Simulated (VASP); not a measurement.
# MgPd (P1) in VASP: notebook

MgPd is run at these levels: LDA; tasks: single point.

Everything below comes from runs of VASP 6.6.1. Logs are shortened: lines on timing, memory, paths and dates and some standing lists are left out, and cuts for length are marked.

## (1) The cell of the first run

The typed cell holds 2 atoms: a = 3.160 Å, b = 3.160 Å, c = 3.160 Å, α = 90.00°, β = 90.00°, γ = 90.00°.

## (2) Single point, LDA

The input, INCAR:

```
PREC = Accurate ; ENCUT = 520
EDIFF = 1E-7 ; ISMEAR = -1
SIGMA = 0.1 ; LREAL = False
LASPH = True ; NELM = 60
ALGO = Normal ; ISIF = 2
LWAVE = False ; LCHARG = True
LELF = True ; LVHAR = True
NBANDS = 13
```

The input, KPOINTS:

```
Automatic mesh
0
Gamma
  6 6 6
```

The input, POSCAR:

```
MgPd
1.0
    3.1600000000      0.0000000000      0.0000000000
    0.0000000000      3.1600000000      0.0000000000
    0.0000000000      0.0000000000      3.1600000000
Mg Pd
1 1
Direct
    0.0301200000      0.0760700000      0.0069200000
    0.4901100000      0.5303400000      0.4926200000
```

Potentials or basis: VASP PAW LDA potentials, release 64 (Mg, Pd).

Run with:

```
cat potpaw_LDA.64/Mg/POTCAR potpaw_LDA.64/Pd/POTCAR > POTCAR
mpirun -np 1 vasp_std > vasp.out
```

OUTCAR:

```text
PREC = Accurate
   ENCUT = 520
   EDIFF = 1E-7
   ISMEAR = -1
   LREAL = False
   LASPH = True
   NELM = 60
   ISIF = 2

 ion  position               nearest neighbor table
   1  0.030  0.076  0.007-   2 2.56   2 2.61   2 2.71   2 2.73   2 2.76   2 2.78   2 2.87   2 2.92

   2  0.490  0.530  0.493-   1 2.56   1 2.61   1 2.71   1 2.73   1 2.76   1 2.78   1 2.87   1 2.92

  LATTYP: Found a simple cubic cell.
 ALAT       =     3.1600000000

  Lattice vectors:

 A1 = (   3.1600000000,   0.0000000000,   0.0000000000)
 A2 = (   0.0000000000,   3.1600000000,   0.0000000000)
 A3 = (   0.0000000000,   0.0000000000,   3.1600000000)

Analysis of symmetry for initial positions (statically):
=====================================================================
 Subroutine PRICEL returns:
 Original cell was already a primitive cell.

 Routine SETGRP: Setting up the symmetry group for a
 simple cubic supercell.

 Subroutine GETGRP returns: Found  1 space group operations
 (whereof  1 operations were pure point group operations)
 out of a pool of 48 trial point group operations.

The static configuration has the point symmetry C_1 .

Analysis of symmetry for dynamics (positions and initial velocities):
=====================================================================
 Subroutine PRICEL returns:
 Original cell was already a primitive cell.

 Routine SETGRP: Setting up the symmetry group for a
 simple cubic supercell.

 Subroutine GETGRP returns: Found  1 space group operations
 (whereof  1 operations were pure point group operations)
 out of a pool of 48 trial point group operations.

The dynamic configuration has the point symmetry C_1 .

 Subroutine INISYM returns: Found  1 space group operations
 (whereof  1 operations are pure point group operations),
 and found     1 'primitive' translations

----------------------------------------------------------------------------------------

                                     Primitive cell

  volume of cell :      31.5545

  direct lattice vectors                    reciprocal lattice vectors
     3.160000000  0.000000000  0.000000000     0.316455696  0.000000000  0.000000000
     0.000000000  3.160000000  0.000000000     0.000000000  0.316455696  0.000000000
     0.000000000  0.000000000  3.160000000     0.000000000  0.000000000  0.316455696

  length of vectors
     3.160000000  3.160000000  3.160000000     0.316455696  0.316455696  0.316455696

  position of ions in fractional coordinates (direct lattice)
     0.030120000  0.076070000  0.006920000
     0.490110000  0.530340000  0.492620000

  ion indices of the primitive-cell ions
   primitive index   ion index
                 1           1
                 2           2

----------------------------------------------------------------------------------------

 KPOINTS: Automatic mesh

Automatic generation of k-mesh.
 Grid dimensions read from file:
 generate k-points for:    6    6    6

 Generating k-lattice:

  Cartesian coordinates                     Fractional coordinates (reciprocal lattice)
     0.052742616  0.000000000  0.000000000     0.166666667  0.000000000  0.000000000
     0.000000000  0.052742616  0.000000000     0.000000000  0.166666667  0.000000000
     0.000000000  0.000000000  0.052742616     0.000000000  0.000000000  0.166666667

  Length of vectors
     0.052742616  0.052742616  0.052742616

  Shift w.r.t. Gamma in fractional coordinates (k-lattice)
     0.000000000  0.000000000  0.000000000

 Subroutine IBZKPT returns following result:
 ===========================================

 Found    112 irreducible k-points:

 Following reciprocal coordinates:
            Coordinates               Weight
  0.000000  0.000000  0.000000      1.000000
  0.166667  0.000000  0.000000      2.000000
  0.000000  0.166667  0.000000      2.000000
  0.000000  0.000000  0.166667      2.000000
  0.333333  0.000000  0.000000      2.000000
  0.000000  0.333333  0.000000      2.000000
[... 16 lines left out ...]
  0.000000 -0.333333  0.166667      2.000000
 -0.166667  0.000000  0.333333      2.000000
 [... further k-points ...]
   k-points           NKPTS =    112   k-points in BZ     NKDIM =    112   number of bands    NBANDS=     13
   number of dos      NEDOS =    301   number of ions     NIONS =      2
   total plane-waves  NPLWV =  13824
   dimension x,y,z NGX =    24 NGY =   24 NGZ =   24
   dimension x,y,z NGXF=    48 NGYF=   48 NGZF=   48
   ions per type =               1   1
   NGX,Y,Z   is equivalent  to a cutoff of  12.63, 12.63, 12.63 a.u.
   NGXF,Y,Z  is equivalent  to a cutoff of  25.25, 25.25, 25.25 a.u.
 SYSTEM =  unknown system
   PREC   = accura    normal or accurate (medium, high low for compatibility)
   ISTART =      0    job   : 0-new  1-cont  2-samecut
   ICHARG =      2    charge: 1-file 2-atom 10-const
   ISPIN  =      1    spin polarized calculation?
   LNONCOLLINEAR =      F non collinear calculations
   LSORBIT =      F    spin-orbit coupling
   LASPH  =      T    aspherical Exc in radial PAW
   ENCUT  =  520.0 eV  38.22 Ry    6.18 a.u.   5.88  5.88  5.88*2*pi/ulx,y,z
   NELM   =     60;   NELMIN=  2; NELMDL= -5     # of ELM steps
   EDIFF  = 0.1E-06   stopping-criterion for ELM
   LREAL  =      F    real-space projection
   EDIFFG = 0.1E-05   stopping-criterion for IOM
   NSW    =      0    number of steps for IOM
   IBRION =     -1    ionic relax: 0-MD 1-quasi-New 2-CG
   NFREE  =      0    steps in history (QN), initial steepest desc. (CG)
   ISIF   =      2    stress and relaxation
   ISYM   =      2    0-nonsym 1-usesym 2-fastsym
   POTIM  = 0.5000    time-step for ionic-motion
   TEBEG  =    0.0;   TEEND  =   0.0 temperature during run
   PSTRESS=    0.0 pullay stress
   NELECT =      12.0000    total number of electrons
   NUPDOWN=      -1.0000    fix difference up-down
   EMIN   =  10.00;   EMAX   =-10.00  energy-range for DOS
   EFERMI =   0.00;   METHOD = LEGACY
   ISMEAR =    -1;   SIGMA  =   0.10  broadening in eV -4-tet -1-fermi 0-gaus
   EFERMI_NEDOS =   21; number of points for ismear=-14 and -15
   IALGO  =     38    algorithm
   IMIX   =      4    mixing-type and parameters
     AMIX     =   0.40;   BMIX     =  1.00
     AMIX_MAG =   1.60;   BMIX_MAG =  1.00
  volume/ion in A,a.u.               =      15.78       106.47
  Fermi-wavevector in a.u.,A,eV,Ry     =   1.186082  2.241371 19.140557  1.406791
  Thomas-Fermi vector in A             =   2.322263
   LORBIT       =      0    0 simple, 1 ext, 2 COOP (PROOUT), +10 PAW based schemes
   GGA     = CA    functional components
   LHFCALC =     F    Hartree Fock is set to
   AEXX    =    0.0000 exact exchange contribution
   IVDW    =     0    specifies the selected vdW correction
   LEPSILON=     F    determine dielectric tensor
   LRPA    =     F    only Hartree local field effects (RPA)
 non-spin polarized calculation
  energy-cutoff  :      520.00
  volume of cell :       31.55
 maximum number of plane-waves:       872
   NGX = 11   NGY = 11   NGZ = 11

 number of electron      12.0000000 magnetization

 Free energy of the ion-electron system (eV)
  ---------------------------------------------------
  ext. energy  EPLUGINS =         0.00000000
  ---------------------------------------------------
  free energy    TOTEN  =        -9.75031657 eV

  energy without entropy =       -9.70511055  energy(sigma->0) =       -9.72771356

 E-fermi :   6.4859     XC(G=0): -11.5013

 val. band max:        6.3717443576   @ k =  -0.1667   0.5000   0.1667
 cond. band min:       6.5116084377   @ k =   0.1667   0.3333   0.5000
 fundamental gap:      0.1398640800
 Fermi energy:         6.4859093980

 k-point     1 :       0.0000    0.0000    0.0000
  band No.  band energies     occupation
      1      -1.0612      2.00000
      2       2.5060      2.00000
      3       2.5184      2.00000
      4       4.4839      2.00000
      5       4.5211      2.00000
      6       4.5238      2.00000
      7      13.4843      0.00000
      8      13.5432      0.00000
      9      13.6109      0.00000
     10      16.5223      0.00000
     11      16.5531      0.00000
     12      20.6311      0.00000
     13      25.6021      0.00000

 k-point     2 :       0.1667    0.0000    0.0000
  band No.  band energies     occupation
      1      -0.6089      2.00000
      2       2.5949      2.00000
      3       2.6994      2.00000
      4       4.2869      2.00000
      5       4.3082      2.00000
      6       4.5325      2.00000
      7      10.9346      0.00000
      8      14.1426      0.00000
      9      14.1957      0.00000
     10      16.2139      0.00000
     11      18.1886      0.00000
     12      22.3377      0.00000
     13      23.9164      0.00000

 k-point     3 :       0.0000    0.1667    0.0000
  band No.  band energies     occupation
      1      -0.6094      2.00000
      2       2.5925      2.00000
      3       2.7018      2.00000
      4       4.2912      2.00000
      5       4.3083      2.00000
      6       4.5286      2.00000
      7      10.9356      0.00000
      8      14.1448      0.00000
      9      14.1916      0.00000
     10      16.2070      0.00000
     11      18.2036      0.00000
     12      22.3329      0.00000
     13      23.9124      0.00000
[... 305 lines left out ...]
 k-point    23 :       0.0000   -0.3333    0.1667
  band No.  band energies     occupation
      1       0.9734      2.00000
      2       2.8276      2.00000
      3       3.1260      2.00000
      4       3.9053      2.00000
      5       3.9805      2.00000
      6       4.3710      2.00000
      7       8.1454      0.00000
      8      12.8050      0.00000
      9      16.0018      0.00000
     10      16.3690      0.00000
     11      19.2978      0.00000
     12      21.4538      0.00000
     13      21.6301      0.00000

 k-point    24 :      -0.1667    0.0000    0.3333
  band No.  band energies     occupation
      1       0.9798      2.00000
      2       2.8296      2.00000
      3       3.1295      2.00000
      4       3.8901      2.00000
      5       3.9731      2.00000
      6       4.3858      2.00000
      7       8.1370      0.00000
      8      12.8075      0.00000
      9      16.0118      0.00000
     10      16.3855      0.00000
     11      19.2472      0.00000
     12      21.4409      0.00000
     13      21.6814      0.00000

 [... further k-points ...]

------------------------ aborting loop because EDIFF is reached ----------------------------------------

  FORCE on cell =-STRESS in cart. coord.  units (eV):
  Direction    XX          YY          ZZ          XY          YZ          ZX
  --------------------------------------------------------------------------------------
  -------------------------------------------------------------------------------------
  Total       -0.8176753     -0.8545655     -0.7057633      0.2357342      0.0884741      0.0787198
  in kB      -41.5174082    -43.3905047    -35.8350816     11.9693852      4.4922682      3.9969910
  external PRESSURE =     -40.2476648 kB  Pullay stress =       0.0000000 kB

 VOLUME and BASIS-vectors are now :
 -----------------------------------------------------------------------------
  energy-cutoff  :      520.00
  volume of cell :       31.55
      direct lattice vectors                 reciprocal lattice vectors
     3.160000000  0.000000000  0.000000000     0.316455696  0.000000000  0.000000000
     0.000000000  3.160000000  0.000000000     0.000000000  0.316455696  0.000000000
     0.000000000  0.000000000  3.160000000     0.000000000  0.000000000  0.316455696

 POSITION                                       TOTAL-FORCE (eV/Angst)
 -----------------------------------------------------------------------------------
      0.09518      0.24038      0.02187        -0.523316     -0.589781     -0.195019
      1.54875      1.67587      1.55668         0.523316      0.589781      0.195019
 -----------------------------------------------------------------------------------
    total drift:                               -0.000307     -0.000337     -0.000106

  FREE ENERGIE OF THE ION-ELECTRON SYSTEM (eV)
  ---------------------------------------------------
  free  energy   TOTEN  =        -9.7503165730 eV

  energy  without entropy=       -9.7051105498  energy(sigma->0) =       -9.72771356
```

Wall time 22 s (1 thread of AMD EPYC 7R13 (Zen 3), shared host); peak memory 0.14 GiB.

Results:

* Free energy: -9.7503 eV
* Pressure: -4.0 GPa
* Largest force: 0.812 eV/Å
* Band gap on the k mesh: zero (bands 6 and 7 overlap by 3.69 eV)

Forces on the atoms (eV/Å):
```
Mg  -0.523 -0.590 -0.195
Pd   0.523  0.590  0.195
```

Stress tensor (GPa, compression positive):
```
-4.15  1.20  0.40
 1.20 -4.34  0.45
 0.40  0.45 -3.58
```

Caveat: the cell stands under tension.

## (3) Single point, LDA

The input, INCAR:

```
ALGO = Normal
EDIFF = 1E-6
ENCUT = 520
GGA = CA
ISIF = 2
ISMEAR = -1
LASPH = True
LCHARG = False
LREAL = False
LWAVE = False
NBANDS = 13
NELM = 60
PREC = Accurate
SIGMA = 0.1
```

The input, KPOINTS:

```
k-points
0
Gamma
  6 6 6
```

POSCAR: that of step 2 with these lines changed.

```diff
@@ -9,2 +9,2 @@
     0.0301200000      0.0760700000      0.0069200000
-    0.4901100000      0.5303400000      0.4926200000
+    0.4913758228      0.5303400000      0.4926200000
```

Potentials or basis: VASP PAW LDA potentials, release 64 (Mg, Pd).

Run with:

```
cat potpaw_LDA.64/Mg/POTCAR potpaw_LDA.64/Pd/POTCAR > POTCAR
mpirun -np 1 vasp_std > vasp.out
```

OUTCAR:

```text
EDIFF = 1E-6
   ENCUT = 520
   GGA = CA
   ISIF = 2
   ISMEAR = -1
   LASPH = True
   LREAL = False
   NELM = 60
   PREC = Accurate

 ion  position               nearest neighbor table
   1  0.030  0.076  0.007-   2 2.56   2 2.61   2 2.70   2 2.73   2 2.76   2 2.78   2 2.87   2 2.92

   2  0.491  0.530  0.493-   1 2.56   1 2.61   1 2.70   1 2.73   1 2.76   1 2.78   1 2.87   1 2.92

  LATTYP: Found a simple cubic cell.
 ALAT       =     3.1600000000

[... 571 lines left out ...]

------------------------ aborting loop because EDIFF is reached ----------------------------------------

  FORCE on cell =-STRESS in cart. coord.  units (eV):
  Direction    XX          YY          ZZ          XY          YZ          ZX
  --------------------------------------------------------------------------------------
  -------------------------------------------------------------------------------------
  Total       -0.8198413     -0.8641385     -0.7160596      0.2283300      0.0881945      0.0762587
  in kB      -41.6273849    -43.8765701    -36.3578744     11.5934422      4.4780696      3.8720311
  external PRESSURE =     -40.6206098 kB  Pullay stress =       0.0000000 kB

 VOLUME and BASIS-vectors are now :
 -----------------------------------------------------------------------------
  energy-cutoff  :      520.00
  volume of cell :       31.55
      direct lattice vectors                 reciprocal lattice vectors
     3.160000000  0.000000000  0.000000000     0.316455696  0.000000000  0.000000000
     0.000000000  3.160000000  0.000000000     0.000000000  0.316455696  0.000000000
     0.000000000  0.000000000  3.160000000     0.000000000  0.000000000  0.316455696

 POSITION                                       TOTAL-FORCE (eV/Angst)
 -----------------------------------------------------------------------------------
      0.09518      0.24038      0.02187        -0.506854     -0.588196     -0.194481
      1.55275      1.67587      1.55668         0.506854      0.588196      0.194481
 -----------------------------------------------------------------------------------
    total drift:                               -0.000223     -0.000243     -0.000089

  FREE ENERGIE OF THE ION-ELECTRON SYSTEM (eV)
  ---------------------------------------------------
  free  energy   TOTEN  =        -9.7523767429 eV

  energy  without entropy=       -9.7071623633  energy(sigma->0) =       -9.72976955
```

It took 20 s on 1 thread of AMD EPYC 7R13 (Zen 3), shared host; peak memory 0.14 GiB.

What came out:

| Item | Value |
| --- | --- |
| Free energy | -9.7524 eV |
| Pressure | -4.1 GPa |
| Largest force | 0.800 eV/Å |
| Band gap on the k mesh | zero (bands 6 and 7 overlap by 3.69 eV) |

Forces on the atoms (eV/Å):
```
Mg  -0.507 -0.588 -0.194
Pd   0.507  0.588  0.194
```

Caveat: the cell stands under tension.

## (4) Single point, LDA

The input, INCAR:

```
SYSTEM = MgPd
PREC     = Accurate       ! precision mode
ENCUT    = 520            ! plane-wave cutoff, eV
EDIFF    = 1E-6           ! SCF threshold, eV
ISMEAR   = -1             ! smearing method
SIGMA    = 0.1            ! smearing width, eV
LREAL    = .False.        ! projectors in reciprocal space
LASPH    = .True.         ! aspherical terms in the spheres
NELM     = 80             ! most SCF steps
ALGO     = Normal         ! electronic algorithm
ISIF     = 2              ! what is computed and relaxed
LWAVE    = .False.        ! write WAVECAR
LCHARG   = .True.         ! write CHGCAR
GGA      = CA             ! functional
LELF     = .True.         ! ELF
LVHAR    = .True.       
NBANDS   = 13             ! bands
```

The input, KPOINTS:

```
regular mesh
0
Gamma
  6 6 6
  0 0 0
```

POSCAR: that of step 3 with these lines changed.

```diff
@@ -9,2 +9,2 @@
     0.0301200000      0.0760700000      0.0069200000
-    0.4913758228      0.5303400000      0.4926200000
+    0.4888441772      0.5303400000      0.4926200000
```

Run with:

```
cat potpaw_LDA.64/Mg/POTCAR potpaw_LDA.64/Pd/POTCAR > POTCAR
mpirun -np 1 vasp_std > vasp.out
```

It took 21 s on 1 thread of AMD EPYC 7R13 (Zen 3), shared host; peak memory 0.14 GiB.

Results (log left out):

- Free energy: -9.7482 eV
- Pressure: -4.0 GPa
- Largest force: 0.824 eV/Å
- Band gap on the k mesh: zero (bands 6 and 7 overlap by 3.69 eV)

Forces on the atoms (eV/Å):
```
Mg  -0.540 -0.592 -0.196
Pd   0.540  0.592  0.196
```

Stress tensor (GPa, compression positive):
```
-4.14  1.23  0.41
 1.23 -4.29  0.45
 0.41  0.45 -3.53
```

Levels at points of the mesh, in eV from the Fermi level:
| k point | band 2 | band 3 | band 4 | band 5 | band 6 | band 7 | band 8 | band 9 | band 10 | band 11 |
| --- | --- | --- | --- | --- | --- | --- | --- | --- | --- | --- |
| (0.00, 0.00, 0.00) | -3.98 | -3.97 | -2.00 | -1.97 | -1.96 | 7.00 | 7.06 | 7.13 | 10.04 | 10.07 |
| (0.50, 0.00, 0.00) | -3.62 | -3.34 | -2.75 | -2.73 | -1.88 | -0.21 | 8.71 | 10.42 | 10.47 | 12.76 |
| (0.00, 0.50, 0.00) | -3.62 | -3.33 | -2.75 | -2.73 | -1.89 | -0.21 | 8.71 | 10.42 | 10.46 | 12.81 |
| (0.00, 0.00, 0.50) | -3.61 | -3.35 | -2.75 | -2.74 | -1.87 | -0.23 | 8.70 | 10.48 | 10.49 | 12.64 |
| (0.50, 0.50, 0.00) | -3.68 | -2.65 | -2.62 | -1.27 | -0.17 | -0.12 | 2.70 | 5.22 | 13.22 | 14.15 |
| (0.00, 0.50, 0.50) | -3.65 | -2.64 | -2.62 | -1.27 | -0.15 | -0.13 | 2.68 | 5.22 | 13.28 | 14.00 |
| (0.50, 0.00, 0.50) | -3.65 | -2.63 | -2.62 | -1.27 | -0.15 | -0.13 | 2.68 | 5.22 | 13.30 | 13.96 |
| (0.50, 0.50, 0.50) | -4.14 | -4.13 | -1.23 | -1.22 | 3.46 | 3.49 | 3.50 | 5.96 | 7.24 | 7.25 |

Caveat: the cell stands under tension.

[end of part 1 of 2]
